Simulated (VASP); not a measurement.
# BaS (P1) in VASP: single point with r2SCAN

Aim: the single point of BaS with r2SCAN.

Program: VASP 6.6.1. These are calculated values, not measurements. Logs are shortened: lines on timing, memory, paths and dates and some standing lists are left out, and cuts for length are marked.

### Step 1. The cell of the first run

The typed cell holds 2 atoms: a = 4.144 Å, b = 4.143 Å, c = 4.142 Å, α = 60.08°, β = 59.92°, γ = 60.24°.

### Step 2. Single point, r2SCAN

The input, POSCAR:

```
BaS
1.0
   -0.0041530000      2.9368450000      2.9231880000
    2.9324430000     -0.0070910000      2.9261260000
    2.9249390000      2.9322790000      0.0004130000
Ba S
1 1
Direct
    0.9229150000      0.0716710000      0.9461090000
    0.5378710000      0.4671920000      0.4638630000
```

The input, INCAR.step1:

```
PREC = Accurate
ENCUT = 550
ISMEAR = 0
SIGMA = 0.0226
LREAL = False
LASPH = True
NELM = 120
NBANDS = 15
GGA = PE
ALGO = Normal
EDIFF = 1E-5
LWAVE = True
LCHARG = False
GGA_COMPAT = False
```

The input, INCAR.step2:

```
PREC = Accurate
ENCUT = 550
EDIFF = 1E-6
ISMEAR = 0
SIGMA = 0.0226
LREAL = False
LASPH = True
NELM = 120
ALGO = Normal
ISIF = 2
LWAVE = False
LCHARG = False
METAGGA = R2SCAN
LMIXTAU = True
NBANDS = 15
ISTART = 1
GGA_COMPAT = False
```

The input, KPOINTS:

```
regular mesh
0
Gamma
  5 5 5
```

Potentials or basis: VASP PAW PBE potentials, release 64 (Ba_sv, S).

The run is started by

```console
$ cat potpaw_PBE.64/Ba_sv/POTCAR potpaw_PBE.64/S/POTCAR > POTCAR
$ cp INCAR.step1 INCAR
$ mpirun -np 1 vasp_std > vasp.out
$ cp INCAR.step2 INCAR
$ mpirun -np 1 vasp_std > vasp.out
```

OUTCAR:

```text
PREC = Accurate
   ENCUT = 550
   EDIFF = 1E-6
   ISMEAR = 0
   LREAL = False
   LASPH = True
   NELM = 120
   ISIF = 2
   METAGGA = R2SCAN
   ISTART = 1

 ion  position               nearest neighbor table
   1  0.923  0.072  0.946-   2 2.56   2 2.70   2 2.93   2 2.99   2 3.21   2 3.34
   2  0.538  0.467  0.464-   1 2.56   1 2.70   1 2.93   1 2.99   1 3.21   1 3.34

  LATTYP: Found a triclinic cell.
 ALAT       =     4.1426423450
 B/A-ratio  =     1.4118772556
 C/A-ratio  =     0.9997681418
 COS(alpha) =     0.0001986874
 COS(beta)  =     0.4987690118
 COS(gamma) =     0.7067490126

  Lattice vectors:

 A1 = (  -2.9324430000,   0.0070910000,  -2.9261260000)
 A2 = (  -0.0033510000,   0.0025250000,  -5.8489010000)
 A3 = (  -2.9249390000,  -2.9322790000,  -0.0004130000)

Analysis of symmetry for initial positions (statically):
=====================================================================
 Subroutine PRICEL returns:
 Original cell was already a primitive cell.

 Routine SETGRP: Setting up the symmetry group for a
 triclinic supercell.

 Subroutine GETGRP returns: Found  1 space group operations
 (whereof  1 operations were pure point group operations)
 out of a pool of  2 trial point group operations.

The static configuration has the point symmetry C_1 .

Analysis of symmetry for dynamics (positions and initial velocities):
=====================================================================
 Subroutine PRICEL returns:
 Original cell was already a primitive cell.

 Routine SETGRP: Setting up the symmetry group for a
 triclinic supercell.

 Subroutine GETGRP returns: Found  1 space group operations
 (whereof  1 operations were pure point group operations)
 out of a pool of  2 trial point group operations.

The dynamic configuration has the point symmetry C_1 .

 Subroutine INISYM returns: Found  1 space group operations
 (whereof  1 operations are pure point group operations),
 and found     1 'primitive' translations

----------------------------------------------------------------------------------------

                                     Primitive cell

  volume of cell :      50.3641

  direct lattice vectors                    reciprocal lattice vectors
    -0.004153000  2.936845000  2.923188000    -0.170363706  0.169913151  0.171143249
     2.932443000 -0.007091000  2.926126000     0.170168510 -0.169766605  0.170801507
     2.924939000  2.932279000  0.000413000     0.171040499  0.170443398 -0.170996703
[... 88 lines left out ...]
   IBRION =     -1    ionic relax: 0-MD 1-quasi-New 2-CG
   NFREE  =      0    steps in history (QN), initial steepest desc. (CG)
   ISIF   =      2    stress and relaxation
   ISYM   =      2    0-nonsym 1-usesym 2-fastsym
   POTIM  = 0.5000    time-step for ionic-motion
   TEBEG  =    0.0;   TEEND  =   0.0 temperature during run
   PSTRESS=    0.0 pullay stress
   NELECT =      16.0000    total number of electrons
   NUPDOWN=      -1.0000    fix difference up-down
   EMIN   =  10.00;   EMAX   =-10.00  energy-range for DOS
   EFERMI =   0.00;   METHOD = LEGACY
   ISMEAR =     0;   SIGMA  =   0.02  broadening in eV -4-tet -1-fermi 0-gaus
   EFERMI_NEDOS =   21; number of points for ismear=-14 and -15
   IALGO  =     38    algorithm
   IMIX   =      4    mixing-type and parameters
     AMIX     =   0.40;   BMIX     =  1.00
     AMIX_MAG =   1.60;   BMIX_MAG =  1.00
  volume/ion in A,a.u.               =      25.18       169.94
  Fermi-wavevector in a.u.,A,eV,Ry     =   1.117055  2.110927 16.977496  1.247811
  Thomas-Fermi vector in A             =   2.253674
   LORBIT       =      0    0 simple, 1 ext, 2 COOP (PROOUT), +10 PAW based schemes
   METAGGA = R2SCAN    functional components
   LHFCALC =     F    Hartree Fock is set to
   AEXX    =    0.0000 exact exchange contribution
   IVDW    =     0    specifies the selected vdW correction
   LEPSILON=     F    determine dielectric tensor
   LRPA    =     F    only Hartree local field effects (RPA)
 non-spin polarized calculation
 Gauss-broadening in eV      SIGMA  =   0.02
  energy-cutoff  :      550.00
  volume of cell :       50.36
 maximum number of plane-waves:      1488
   NGX = 15   NGY = 15   NGZ = 15

 number of electron      16.0000000 magnetization

 Free energy of the ion-electron system (eV)
  ---------------------------------------------------
  ext. energy  EPLUGINS =         0.00000000
  ---------------------------------------------------
  free energy    TOTEN  =       -37.52534645 eV

  energy without entropy =      -37.52534645  energy(sigma->0) =      -37.52534645

 E-fermi :   3.2460     XC(G=0): -10.2466

 val. band max:        3.0747290428   @ k =   0.4000  -0.2000   0.4000
 cond. band min:       5.3317933575   @ k =   0.4000   0.0000   0.4000
 fundamental gap:      2.2570643146
 Fermi energy:         3.2460433022

 k-point     1 :       0.0000    0.0000    0.0000
  band No.  band energies     occupation
      1     -23.3958      2.00000
      2      -9.0754      2.00000
      3      -8.0668      2.00000
      4      -7.8541      2.00000
      5      -7.3281      2.00000
      6       2.1180      2.00000
      7       2.1518      2.00000
      8       2.5179      2.00000
      9       6.9145      0.00000
     10       7.7085      0.00000
     11       7.9548      0.00000
     12       8.3205      0.00000
     13       8.6799      0.00000
     14       9.1761      0.00000
[... 401 lines left out ...]
      2     -10.3420      2.00000
      3      -8.5421      2.00000
      4      -8.1410      2.00000
      5      -6.1724      2.00000
      6       1.0105      2.00000
      7       1.5859      2.00000
      8       2.2848      2.00000
      9       6.3701      0.00000
     10      10.1147      0.00000
     11      10.3382      0.00000
     12      10.9035      0.00000
     13      11.5461      0.00000
     14      13.2945      0.00000
     15      14.5028      0.00000

 [... further k-points ...]
[... 5 lines left out ...]
  --------------------------------------------------------------------------------------
  -------------------------------------------------------------------------------------
  Total        8.6021876     12.3239920      6.0085693      1.5916772     -0.1788611      0.1004086
  in kB      273.6516742    392.0492319    191.1438240     50.6342288     -5.6899074      3.1941839
  external PRESSURE =     285.6149100 kB  Pullay stress =       0.0000000 kB

 VOLUME and BASIS-vectors are now :
 -----------------------------------------------------------------------------
  energy-cutoff  :      550.00
  volume of cell :       50.36
      direct lattice vectors                 reciprocal lattice vectors
    -0.004153000  2.936845000  2.923188000    -0.170363706  0.169913151  0.171143249
     2.932443000 -0.007091000  2.926126000     0.170168510 -0.169766605  0.170801507
     2.924939000  2.932279000  0.000413000     0.171040499  0.170443398 -0.170996703

 POSITION                                       TOTAL-FORCE (eV/Angst)
 -----------------------------------------------------------------------------------
      2.97365      5.48421      2.90796        -1.448012      3.159508      0.113754
      2.72455      2.93651      2.93955         1.448012     -3.159508     -0.113754
 -----------------------------------------------------------------------------------
    total drift:                               -0.000116      0.000181     -0.000295

  FREE ENERGIE OF THE ION-ELECTRON SYSTEM (eV)
  ---------------------------------------------------
  free  energy   TOTEN  =       -37.5253464472 eV

  energy  without entropy=      -37.5253464472  energy(sigma->0) =      -37.52534645
```

OSZICAR.step1:

```text
N       E                     dE             d eps       ncg     rms          rms(c)
DAV:   1     0.794823596585E+02    0.79482E+02   -0.71683E+03  1890   0.982E+02
DAV:   2    -0.454402674102E+01   -0.84026E+02   -0.75793E+02  2511   0.182E+02
DAV:   3    -0.904711553247E+01   -0.45031E+01   -0.44704E+01  2819   0.419E+01
DAV:   4    -0.913863223278E+01   -0.91517E-01   -0.91506E-01  2391   0.571E+00
DAV:   5    -0.914009088934E+01   -0.14587E-02   -0.14586E-02  2664   0.626E-01    0.965E+00
DAV:   6    -0.860374890191E+01    0.53634E+00   -0.75284E-01  2282   0.547E+00    0.638E+00
DAV:   7    -0.858920141270E+01    0.14547E-01   -0.23410E-01  2457   0.295E+00    0.279E+00
DAV:   8    -0.859630169850E+01   -0.71003E-02   -0.23598E-02  2338   0.115E+00    0.482E-01
DAV:   9    -0.859701993768E+01   -0.71824E-03   -0.33654E-03  2422   0.466E-01    0.130E-01
DAV:  10    -0.859709038060E+01   -0.70443E-04   -0.26175E-04  2373   0.123E-01    0.613E-02
DAV:  11    -0.859724319231E+01   -0.15281E-03   -0.17801E-04  2142   0.975E-02    0.361E-02
DAV:  12    -0.859724402874E+01   -0.83643E-06   -0.74203E-06  2072   0.205E-02
   1 F= -.85972440E+01 E0= -.85972440E+01  d E =-.743616E-37
```

Run time: 2.2 min. Hardware: 1 thread of Intel Xeon 8259CL, shared host; peak memory 0.22 GiB.

Results:

```yaml
Free_energy: -37.5253 eV
Pressure: 28.6 GPa
Largest_force: 3.477 eV/Å
Band_gap_on_the_k_mesh: 2.26 eV (least direct gap 2.42 eV)
```

Forces on the atoms (eV/Å):
```
Ba  -1.448  3.160  0.114
S    1.448 -3.160 -0.114
```

Stress tensor (GPa, compression positive):
```
27.37  5.06  0.32
 5.06 39.20 -0.57
 0.32 -0.57 19.11
```

Caveat: the stress differs along the axes, from 19 to 39 GPa; the PAW data sets were made with another functional, which shifts forces and pressure a little; spin-orbit coupling is left out, which moves the levels of the heavy elements. A k mesh can miss the band edges.
